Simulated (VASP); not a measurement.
Wanted: the native input for a VASP 6.6.1 run.

- Task: electric field gradients
- Functional: PBE
- Potentials or basis: VASP PAW PBE potentials, release 64 (Li_sv, Cl, F)
- Cutoff: 520 eV
- k mesh: 3 × 3 × 3
- Occupations: fermi-dirac, width 0.01 eV
- Spin: no spin polarisation
- Dipole correction: no
- Further INCAR settings: LREAL = Auto; ALGO = Normal; EDIFF = 1e-08; NBANDS = 168

The structure of Li27ClF26 (a cell with a defect) lies in POSCAR:

```
Li27ClF26
1.0
    0.0000000000      6.0420000000      6.0420000000
    6.0420000000      0.0000000000      6.0420000000
    6.0420000000      6.0420000000      0.0000000000
Li Cl F
27 1 26
Direct
    0.0000000000      0.0000000000      0.0000000000
    0.0000000000      0.0000000000      0.3333333333
    0.0000000000      0.0000000000      0.6666666667
    0.0000000000      0.3333333333      0.0000000000
    0.0000000000      0.3333333333      0.3333333333
    0.0000000000      0.3333333333      0.6666666667
    0.0000000000      0.6666666667      0.0000000000
    0.0000000000      0.6666666667      0.3333333333
    0.0000000000      0.6666666667      0.6666666667
    0.3333333333      0.0000000000      0.0000000000
    0.3333333333      0.0000000000      0.3333333333
    0.3333333333      0.0000000000      0.6666666667
    0.3333333333      0.3333333333      0.0000000000
    0.3333333333      0.3333333333      0.3333333333
    0.3333333333      0.3333333333      0.6666666667
    0.3333333333      0.6666666667      0.0000000000
    0.3333333333      0.6666666667      0.3333333333
    0.3333333333      0.6666666667      0.6666666667
    0.6666666667      0.0000000000      0.0000000000
    0.6666666667      0.0000000000      0.3333333333
    0.6666666667      0.0000000000      0.6666666667
    0.6666666667      0.3333333333      0.0000000000
    0.6666666667      0.3333333333      0.3333333333
    0.6666666667      0.3333333333      0.6666666667
    0.6666666667      0.6666666667      0.0000000000
    0.6666666667      0.6666666667      0.3333333333
    0.6666666667      0.6666666667      0.6666666667
    0.1666666667      0.1666666667      0.1666666667
    0.1666666667      0.1666666667      0.5000000000
    0.1666666667      0.1666666667      0.8333333333
    0.1666666667      0.5000000000      0.1666666667
    0.1666666667      0.5000000000      0.5000000000
    0.1666666667      0.5000000000      0.8333333333
    0.1666666667      0.8333333333      0.1666666667
    0.1666666667      0.8333333333      0.5000000000
    0.1666666667      0.8333333333      0.8333333333
    0.5000000000      0.1666666667      0.1666666667
    0.5000000000      0.1666666667      0.5000000000
    0.5000000000      0.1666666667      0.8333333333
    0.5000000000      0.5000000000      0.1666666667
    0.5000000000      0.5000000000      0.5000000000
    0.5000000000      0.5000000000      0.8333333333
    0.5000000000      0.8333333333      0.1666666667
    0.5000000000      0.8333333333      0.5000000000
    0.5000000000      0.8333333333      0.8333333333
    0.8333333333      0.1666666667      0.1666666667
    0.8333333333      0.1666666667      0.5000000000
    0.8333333333      0.1666666667      0.8333333333
    0.8333333333      0.5000000000      0.1666666667
    0.8333333333      0.5000000000      0.5000000000
    0.8333333333      0.5000000000      0.8333333333
    0.8333333333      0.8333333333      0.1666666667
    0.8333333333      0.8333333333      0.5000000000
    0.8333333333      0.8333333333      0.8333333333
```

The input as run:

INCAR

```
SYSTEM = Li27ClF26
ALGO     = Normal         ! electronic algorithm
EDIFF    = 1E-8           ! SCF threshold, eV
ENCUT    = 520            ! plane-wave cutoff, eV
GGA      = PE             ! functional
ISIF     = 2              ! what is computed and relaxed
ISMEAR   = -1             ! smearing method
LASPH    = .True.         ! aspherical terms in the spheres
LCHARG   = .False.        ! write CHGCAR
LEFG     = .True.       
LREAL    = Auto         
LWAVE    = .False.        ! write WAVECAR
NBANDS   = 168            ! bands
NELM     = 80             ! most SCF steps
PREC     = Accurate       ! precision mode
SIGMA    = 0.01           ! smearing width, eV
```

KPOINTS

```
k-points
0
Gamma
  3 3 3
  0 0 0
```

Potentials or basis: VASP PAW PBE potentials, release 64 (Li_sv, Cl, F).

Command:

```console
$ cat potpaw_PBE.64/Li_sv/POTCAR potpaw_PBE.64/Cl/POTCAR potpaw_PBE.64/F/POTCAR > POTCAR
$ mpirun -np 1 vasp_std > vasp.out
```

Results of the run:

```json
{
 "Largest force": "1.868 eV/Å",
 "Band gap on the k mesh": "8.74 eV",
 "Largest electric field gradient by atom": "Li +0.0, +1.4, -0.0 (each value once); Cl -0.0; F -2.8, +0.0, -0.0 (each value once) V/Å²"
}
```

Caveat: without QUAD_EFG the Cq values of the log hold for a quadrupole moment of 1 mb, not for the nuclei.

Wall time 13 min on 1 thread of Intel(R) Xeon(R) Processor (Emerald Rapids), on a shared host, peak memory 0.66 GiB.
